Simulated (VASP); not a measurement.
Pt:

```
Pt
1.0
     2.72520    0.00000    0.00000
    -1.36260    2.36009    0.00000
     0.00000    0.00000   18.82639
Pt
8
Cartesian
  0.0000 0.0000 0.0000
  0.0000 1.5734 2.3533
  0.0000 0.0000 4.7066
  1.3626 0.7867 7.0599
  0.0000 0.0000 9.4132
  1.3626 0.7867 11.7665
  0.0000 1.5734 14.1198
  1.3626 0.7867 16.4731
```

| Property | Result |
| --- | --- |
| Program | VASP 6.6.1 |
| Task | relaxation of cell and atoms |
| Functional | PBEsol |
| Potentials or basis | VASP PAW PBE potentials, release 64 (Pt) |
| Cutoff | 600 eV |
| k mesh | 18 × 18 × 3 |
| Occupations | gaussian, width 0.1 eV |
| Spin | no spin polarisation |

At the start: pressure -0.8 GPa; volume 15.14 Å³/atom.

How do energy, volume and symmetry change on relaxing?

Over 13 steps the energy falls by 5.7 meV/atom and the volume is 15.06 Å³/atom (-0.5 %); space group P-3m1 (No. 164, to 0.1 Å) before and after.

Step by step:
```tsv
step	energy change (eV)	largest force (eV/Å)	pressure (GPa)	volume (Å³)
1	0.0000	0.1538	-0.81	121.09
2	-0.0376	0.0454	1.92	119.72
3	-0.0376	0.0465	1.91	119.73
4	-0.0194	0.0605	-3.77	122.09
5	-0.0443	0.0508	-0.10	120.53
6	-0.0443	0.0504	-0.07	120.51
7	-0.0447	0.0392	0.01	120.47
8	-0.0450	0.0232	0.22	120.38
9	-0.0452	0.0184	-0.01	120.47
10	-0.0452	0.0161	-0.12	120.52
11	-0.0454	0.0094	-0.06	120.50
12	-0.0454	0.0101	-0.03	120.49
13	-0.0455	0.0063	0.04	120.46
```

Final structure:
```xyz
8
Lattice="2.7489 0.0000 0.0000 -1.3744 2.3806 0.0000 0.0000 0.0000 18.4076" Properties=species:S:1:pos:R:3 pbc="T T T"
Pt    0.0000    0.0000   18.3942
Pt    0.0000    1.5871    2.2896
Pt    0.0000    0.0000    4.5887
Pt    1.3744    0.7935    6.8880
Pt    2.7489    0.0000    9.2186
Pt    1.3744    0.7935   11.5180
Pt    0.0000    1.5871   13.8171
Pt    1.3744    0.7935   16.1201
```

Caveat: the highest band is partly filled, so the run has too few bands; the PAW data sets were made with another functional, which shifts forces and pressure a little.

The PBEsol cell relaxation behind this (8 atoms in its input) took 2.3 h of wall time on one MPI rank of virtual AMD Turin. The command was `mpirun -np 1 vasp_std > vasp.out`. The host was shared with other jobs, which can slow a run.
